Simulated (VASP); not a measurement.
Write the native input for VASP 6.6.1 that does the following.

- Task: single point
- Functional: PBE
- Potentials or basis: VASP PAW PBE potentials, release 64 (Ta_pv, C)
- Cutoff: 600 eV
- k mesh: 13 × 13 × 13
- Occupations: methfessel-paxton, width 0.1 eV
- Spin: no spin polarisation
- Dipole correction: no
- Further INCAR settings: ALGO = Normal; EDIFF = 1e-06; NBANDS = 14

The structure of TaC lies in POSCAR:

```
TaC
1.0
    0.0000000000      2.2230000000      2.2230000000
    2.2230000000      0.0000000000      2.2230000000
    2.2230000000      2.2230000000      0.0000000000
Ta C
1 1
Direct
    0.0000000000      0.0000000000      0.0000000000
    0.5000000000      0.5000000000      0.5000000000
```

These files were run (other wordings do the same):

INCAR

```
SYSTEM = TaC
PREC = Accurate ; ENCUT = 600
EDIFF = 1E-6 ; ISMEAR = 1
SIGMA = 0.1 ; LREAL = .FALSE.
LASPH = .TRUE. ; NELM = 120
ALGO = Normal ; ISIF = 2
LWAVE = .FALSE. ; LCHARG = .FALSE.
GGA = PE ; NBANDS = 14
GGA_COMPAT = .FALSE.
```

KPOINTS

```
Automatic mesh
0
G
  13 13 13
  0 0 0
```

Potentials or basis: VASP PAW PBE potentials, release 64 (Ta_pv, C).

Run with:

```console
$ cat potpaw_PBE.64/Ta_pv/POTCAR potpaw_PBE.64/C/POTCAR > POTCAR
$ mpirun -np 1 vasp_std > vasp.out
```

It gave:

```json
{
  "Pressure": "7.3 GPa",
  "Band gap on the k mesh": "zero (an odd number of electrons rules out a gap without spin polarisation)"
}
```

Caveat: the cell stands under pressure; spin-orbit coupling is left out, which moves the levels of the heavy elements; an odd number of electrons without spin polarisation forces a metal; a magnetic or distorted state may lie lower.

It took 73 s on 1 thread of Intel Xeon 8259CL, on a shared host, peak memory 0.15 GiB.
